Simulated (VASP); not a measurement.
Input of a VASP 6.6.1 run:

File POSCAR:

```
Zr
1.0
    4.8631102151      0.0000000000      0.0000000000
   -2.4315551076      4.2115769876      0.0000000000
    0.0000000000      0.0000000000      3.0541335051
Zr
3
Direct
    0.6666666667      0.3333333333      0.5000000000
    0.3333333333      0.6666666667      0.5000000000
    0.0000000000      0.0000000000      0.0000000000
```

File INCAR.step1:

```
SYSTEM = Zr
PREC = Accurate ; ENCUT = 550
ISMEAR = 0 ; SIGMA = 0.1
LREAL = .False. ; LASPH = .True.
NELM = 120 ; NBANDS = 25
GGA = PE ; ALGO = Normal
EDIFF = 1E-5 ; LWAVE = .True.
LCHARG = .False. ; GGA_COMPAT = .False.
```

INCAR.step2

```
SYSTEM = Zr
PREC = Accurate ; ENCUT = 550
EDIFF = 1E-6 ; ISMEAR = 0
SIGMA = 0.1 ; LREAL = .False.
LASPH = .True. ; NELM = 120
ALGO = Normal ; ISIF = 2
LWAVE = .False. ; LCHARG = .False.
METAGGA = R2SCAN ; LMIXTAU = .True.
LUSE_VDW = .True. ; IVDW_NL = 2
BPARAM = 11.95 ; CPARAM = 0.0093
NBANDS = 25 ; ISTART = 1
GGA_COMPAT = .False.
```

KPOINTS

```
Automatic mesh
0
Gamma
  12 12 14
  0 0 0
```

Potentials or basis: VASP PAW PBE potentials, release 64 (Zr_sv).

Command:

```bash
$ cat potpaw_PBE.64/Zr_sv/POTCAR > POTCAR
$ cp INCAR.step1 INCAR
$ mpirun -np 1 vasp_std > vasp.out
$ cp INCAR.step2 INCAR
$ mpirun -np 1 vasp_std > vasp.out
```

**Question.** Estimate the band gap on the k mesh.

**Answer.** Zero (bands 18 and 19 overlap by 0.77 eV).

**Question.** Estimate the pressure.

**Answer.** 11.2 GPa.

Caveat: the cell stands under pressure; the PAW data sets were made with another functional, which shifts forces and pressure a little.

Cost: the VASP run behind this (3 atoms in its input) took 28 min on one MPI rank of virtual AMD Turin. The host was shared with other jobs.
